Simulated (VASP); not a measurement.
Wanted: the native input for a VASP 6.6.1 run.

* Task: single point
* Functional: LDA
* Potentials or basis: VASP PAW LDA potentials, release 64 (Ce)
* Cutoff: 500 eV
* k mesh: 13 × 13 × 13
* Occupations: fermi-dirac, width 0.1 eV
* Spin: no spin polarisation
* Dipole correction: no
* Further INCAR settings: ALGO = Normal; EDIFF = 1e-06; NBANDS = 12

The structure of Ce lies in POSCAR:

```
Ce
1.0
    0.0000000000      2.2649297842      2.2649297842
    2.2649297842      0.0000000000      2.2649297842
    2.2649297842      2.2649297842      0.0000000000
Ce
1
Direct
    0.0000000000      0.0000000000      0.0000000000
```

These files were run (other wordings do the same):

INCAR

```
SYSTEM = Ce
PREC = Accurate ; ENCUT = 500
EDIFF = 1E-6 ; ISMEAR = -1
SIGMA = 0.1 ; LREAL = .False.
LASPH = .True. ; NELM = 200
ALGO = Normal ; ISIF = 2
LWAVE = .False. ; LCHARG = .False.
GGA = CA ; NBANDS = 12
GGA_COMPAT = .False. ; LMAXMIX = 6
```

KPOINTS

```
Automatic mesh
0
Gamma
  13 13 13
  0 0 0
```

Potentials or basis: VASP PAW LDA potentials, release 64 (Ce).

Launch:

```sh
$ cat potpaw_LDA.64/Ce/POTCAR > POTCAR
$ mpirun -np 1 vasp_std > vasp.out
```

It gave:

```
Pressure               : -0.6 GPa
Band gap on the k mesh : zero (bands 6 and 7 overlap by 0.40 eV)
```

Caveat: spin-orbit coupling is left out, which moves the levels of the heavy elements; semilocal functionals describe open f shells poorly, which spoils levels, moments and volumes.

Run time: 64 s on 1 thread of Intel Xeon 8259CL, on a shared host, peak memory 0.12 GiB.
